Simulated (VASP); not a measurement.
# Ta2Ti (Fd-3m) in VASP: notebook

Runs on Ta2Ti. Level: PBE. Tasks: single point, relaxation of cell and atoms.

Program: VASP 6.6.1. These are calculated values, not measurements. Logs are shortened: lines on timing, memory, paths and dates and some standing lists are left out, and cuts for length are marked.

**1. The cell of the first run**

It takes space group Fd-3m (No. 227, cubic). The conventional cell has a = 7.285 Å, b = 7.285 Å, c = 7.285 Å, α = 90.00°, β = 90.00°, γ = 90.00°. Ti (site symmetry -43m) has 12 Ta at 3.02 Å and 4 Ti at 3.15 Å within 4.0 Å. Ta (site symmetry -3m) has 6 Ta at 2.58 Å and 6 Ti at 3.02 Å within 3.4 Å.

The cell was generated, and may not be a known phase.

**2. Single point, PBE**

The input, INCAR:

```
PREC = Accurate
ENCUT = 500
EDIFF = 1E-6
ISMEAR = 0
SIGMA = 0.1
LREAL = False
LASPH = True
NELM = 120
ALGO = Normal
ISIF = 2
LWAVE = False
LCHARG = False
GGA = PE
NBANDS = 43
GGA_COMPAT = False
```

The input, KPOINTS:

```
regular mesh
0
Gamma
  4 4 4
```

The input, POSCAR:

```
Ta2Ti
1.0
    0.0000000000      3.6426030500      3.6426030500
    3.6426030500      0.0000000000      3.6426030500
    3.6426030500      3.6426030500      0.0000000000
Ti Ta
2 4
Direct
    0.5000000000      0.5000000000      0.5000000000
    0.7500000000      0.7500000000      0.7500000000
    0.1250000000      0.1250000000      0.1250000000
    0.6250000000      0.1250000000      0.1250000000
    0.1250000000      0.6250000000      0.1250000000
    0.1250000000      0.1250000000      0.6250000000
```

Potentials or basis: VASP PAW PBE potentials, release 64 (Ti_sv, Ta_pv).

Launch:

```bash
$ cat potpaw_PBE.64/Ti_sv/POTCAR potpaw_PBE.64/Ta_pv/POTCAR > POTCAR
$ mpirun -np 1 vasp_std > vasp.out
```

OUTCAR:

```text
PREC = Accurate
   ENCUT = 500
   EDIFF = 1E-6
   ISMEAR = 0
   LREAL = False
   LASPH = True
   NELM = 120
   ISIF = 2
   GGA = PE

 ion  position               nearest neighbor table
   1  0.500  0.500  0.500-   3 3.02   5 3.02   6 3.02   3 3.02   4 3.02   6 3.02   3 3.02   4 3.02
                             5 3.02   4 3.02   5 3.02   6 3.02
   2  0.750  0.750  0.750-   3 3.02   4 3.02   5 3.02   3 3.02   4 3.02   6 3.02   3 3.02   5 3.02
                             6 3.02   4 3.02   5 3.02   6 3.02
   3  0.125  0.125  0.125-   4 2.58   5 2.58   6 2.58   6 2.58   5 2.58   4 2.58   1 3.02   2 3.02
                             1 3.02   2 3.02   1 3.02   2 3.02
   4  0.625  0.125  0.125-   3 2.58   6 2.58   5 2.58   3 2.58   5 2.58   6 2.58   2 3.02   1 3.02
                             2 3.02   1 3.02   1 3.02   2 3.02
   5  0.125  0.625  0.125-   3 2.58   6 2.58   3 2.58   4 2.58   6 2.58   4 2.58   1 3.02   2 3.02
                             1 3.02   2 3.02   1 3.02   2 3.02
   6  0.125  0.125  0.625-   3 2.58   3 2.58   4 2.58   5 2.58   5 2.58   4 2.58   1 3.02   2 3.02
                             1 3.02   2 3.02   1 3.02   2 3.02

  LATTYP: Found a face centered cubic cell.
 ALAT       =     7.2852061000

  Lattice vectors:

 A1 = (   0.0000000000,   3.6426030500,   3.6426030500)
 A2 = (   3.6426030500,   0.0000000000,   3.6426030500)
 A3 = (   3.6426030500,   3.6426030500,   0.0000000000)

Analysis of symmetry for initial positions (statically):
=====================================================================
 Subroutine PRICEL returns:
 Original cell was already a primitive cell.

 Routine SETGRP: Setting up the symmetry group for a
 face centered cubic supercell.

 Subroutine GETGRP returns: Found 48 space group operations
 (whereof 24 operations were pure point group operations)
 out of a pool of 48 trial point group operations.

The static configuration has the point symmetry T_d .
 The point group associated with its full space group is O_h .

Analysis of symmetry for dynamics (positions and initial velocities):
=====================================================================
 Subroutine PRICEL returns:
 Original cell was already a primitive cell.

 Routine SETGRP: Setting up the symmetry group for a
 face centered cubic supercell.

 Subroutine GETGRP returns: Found 48 space group operations
 (whereof 24 operations were pure point group operations)
 out of a pool of 48 trial point group operations.

The dynamic configuration has the point symmetry T_d .
 The point group associated with its full space group is O_h .

[... 94 lines left out ...]
   NFREE  =      0    steps in history (QN), initial steepest desc. (CG)
   ISIF   =      2    stress and relaxation
   ISYM   =      2    0-nonsym 1-usesym 2-fastsym
   POTIM  = 0.5000    time-step for ionic-motion
   TEBEG  =    0.0;   TEEND  =   0.0 temperature during run
   PSTRESS=    0.0 pullay stress
   NELECT =      68.0000    total number of electrons
   NUPDOWN=      -1.0000    fix difference up-down
   EMIN   =  10.00;   EMAX   =-10.00  energy-range for DOS
   EFERMI =   0.00;   METHOD = LEGACY
   ISMEAR =     0;   SIGMA  =   0.10  broadening in eV -4-tet -1-fermi 0-gaus
   EFERMI_NEDOS =   21; number of points for ismear=-14 and -15
   IALGO  =     38    algorithm
   IMIX   =      4    mixing-type and parameters
     AMIX     =   0.40;   BMIX     =  1.00
     AMIX_MAG =   1.60;   BMIX_MAG =  1.00
  volume/ion in A,a.u.               =      16.11       108.72
  Fermi-wavevector in a.u.,A,eV,Ry     =   1.455982  2.751407 28.842761  2.119883
  Thomas-Fermi vector in A             =   2.572953
   LORBIT       =      0    0 simple, 1 ext, 2 COOP (PROOUT), +10 PAW based schemes
   GGA     = PE    functional components
   LHFCALC =     F    Hartree Fock is set to
   AEXX    =    0.0000 exact exchange contribution
   IVDW    =     0    specifies the selected vdW correction
   LEPSILON=     F    determine dielectric tensor
   LRPA    =     F    only Hartree local field effects (RPA)
 non-spin polarized calculation
 Gauss-broadening in eV      SIGMA  =   0.10
  energy-cutoff  :      500.00
  volume of cell :       96.66
 maximum number of plane-waves:      2477
 NGX is ok and might be reduce to    40
   NGX = 19   NGY = 19   NGZ = 19

 number of electron      67.9999993 magnetization

 Free energy of the ion-electron system (eV)
  ---------------------------------------------------
  ext. energy  EPLUGINS =         0.00000000
  ---------------------------------------------------
  free energy    TOTEN  =       -59.48423547 eV

  energy without entropy =      -59.42364219  energy(sigma->0) =      -59.45393883

 E-fermi :   7.0326     XC(G=0): -12.7003

 val. band max:        6.9802634442   @ k =   0.2500   0.2500   0.0000
 cond. band min:       7.0326969242   @ k =  -0.2500   0.2500   0.0000
 fundamental gap:      0.0524334800
 Fermi energy:         7.0326200194

 k-point     1 :       0.0000    0.0000    0.0000
  band No.  band energies     occupation
      1     -49.3182      2.00000
      2     -49.2883      2.00000
      3     -28.4883      2.00000
      4     -27.0067      2.00000
      5     -27.0067      2.00000
      6     -27.0067      2.00000
[... 357 lines left out ...]
     42       9.6431      0.00000
     43      10.0486      0.00000

------------------------ aborting loop because EDIFF is reached ----------------------------------------

  FORCE on cell =-STRESS in cart. coord.  units (eV):
  Direction    XX          YY          ZZ          XY          YZ          ZX
  --------------------------------------------------------------------------------------
  -------------------------------------------------------------------------------------
  Total       21.5636186     21.5636186     21.5636186      0.0000000      0.0000000      0.0000000
  in kB      357.4099896    357.4099896    357.4099896      0.0000000      0.0000000      0.0000000
  external PRESSURE =     357.4099896 kB  Pullay stress =       0.0000000 kB

 VOLUME and BASIS-vectors are now :
 -----------------------------------------------------------------------------
  energy-cutoff  :      500.00
  volume of cell :       96.66
      direct lattice vectors                 reciprocal lattice vectors
     0.000000000  3.642603050  3.642603050    -0.137264476  0.137264476  0.137264476
     3.642603050  0.000000000  3.642603050     0.137264476 -0.137264476  0.137264476
     3.642603050  3.642603050  0.000000000     0.137264476  0.137264476 -0.137264476

 POSITION                                       TOTAL-FORCE (eV/Angst)
 -----------------------------------------------------------------------------------
      3.64260      3.64260      3.64260         0.000000     -0.000000      0.000000
      5.46390      5.46390      5.46390        -0.000000      0.000000     -0.000000
      0.91065      0.91065      0.91065         0.000000     -0.000000      0.000000
      0.91065      2.73195      2.73195         0.000000     -0.000000      0.000000
      2.73195      0.91065      2.73195         0.000000     -0.000000      0.000000
      2.73195      2.73195      0.91065         0.000000     -0.000000      0.000000
 -----------------------------------------------------------------------------------
    total drift:                               -0.000000     -0.000000      0.000000

  FREE ENERGIE OF THE ION-ELECTRON SYSTEM (eV)
  ---------------------------------------------------
  free  energy   TOTEN  =       -59.4842354745 eV

  energy  without entropy=      -59.4236421884  energy(sigma->0) =      -59.45393883
```

OSZICAR:

```text
N       E                     dE             d eps       ncg     rms          rms(c)
DAV:   1     0.831623845427E+03    0.83162E+03   -0.35358E+04   688   0.179E+03
DAV:   2     0.113671476951E+02   -0.82026E+03   -0.80135E+03   699   0.553E+02
DAV:   3    -0.603223491660E+02   -0.71689E+02   -0.68430E+02  1040   0.138E+02
DAV:   4    -0.660603261939E+02   -0.57380E+01   -0.57019E+01   928   0.329E+01
DAV:   5    -0.663898090522E+02   -0.32948E+00   -0.32933E+00  1024   0.659E+00    0.399E+01
DAV:   6    -0.672569583200E+02   -0.86715E+00   -0.10951E+02  1034   0.418E+01    0.286E+01
DAV:   7    -0.606810859206E+02    0.65759E+01   -0.89650E+01   927   0.418E+01    0.194E+01
DAV:   8    -0.595624597831E+02    0.11186E+01   -0.11221E+01   858   0.176E+01    0.268E+00
DAV:   9    -0.594872437253E+02    0.75216E-01   -0.77945E-01   957   0.570E+00    0.100E+00
DAV:  10    -0.594833979237E+02    0.38458E-02   -0.51669E-02   874   0.139E+00    0.698E-01
DAV:  11    -0.594845086868E+02   -0.11108E-02   -0.10186E-02   904   0.709E-01    0.362E-01
DAV:  12    -0.594843336669E+02    0.17502E-03   -0.68338E-03   901   0.754E-01    0.836E-02
DAV:  13    -0.594842424814E+02    0.91185E-04   -0.56250E-04   888   0.219E-01    0.413E-02
DAV:  14    -0.594842444198E+02   -0.19384E-05   -0.13174E-04   946   0.813E-02    0.318E-02
DAV:  15    -0.594842359575E+02    0.84622E-05   -0.29478E-05   872   0.482E-02    0.111E-02
DAV:  16    -0.594842354745E+02    0.48299E-06   -0.28774E-06   759   0.107E-02
   1 F= -.59484235E+02 E0= -.59453939E+02  d E =-.605933E-01
```

stdout:

```text
POSCAR found type information on POSCAR TiTa
 POSCAR found :  2 types and       6 ions
 scaLAPACK will be used
 LDA part: xc-table for (Slater+PW92), standard interpolation
 POSCAR, INCAR and KPOINTS ok, starting setup
 FFT: planning ... GRIDC
 FFT: planning ... GRID_SOFT
 FFT: planning ... GRID
 WAVECAR not read
 entering main loop
```

Run time: 45 s. Hardware: 1 thread of Intel Xeon 8481C, shared host; peak memory 0.24 GiB.

What came out:

| Property | Result |
| --- | --- |
| Free energy | -59.4842 eV |
| Pressure | 35.7 GPa |
| Band gap on the k mesh | zero (bands 34 and 35 overlap by 0.81 eV) |

Caveat: the k points lie up to 0.37 Å⁻¹ apart, too coarse for converged energies and pressures of a metal; spin-orbit coupling is left out, which moves the levels of the heavy elements.

(Part 1 of 2 ends here.)

The gap in the log of VASP goes by the Fermi energy; the results here count the filled bands.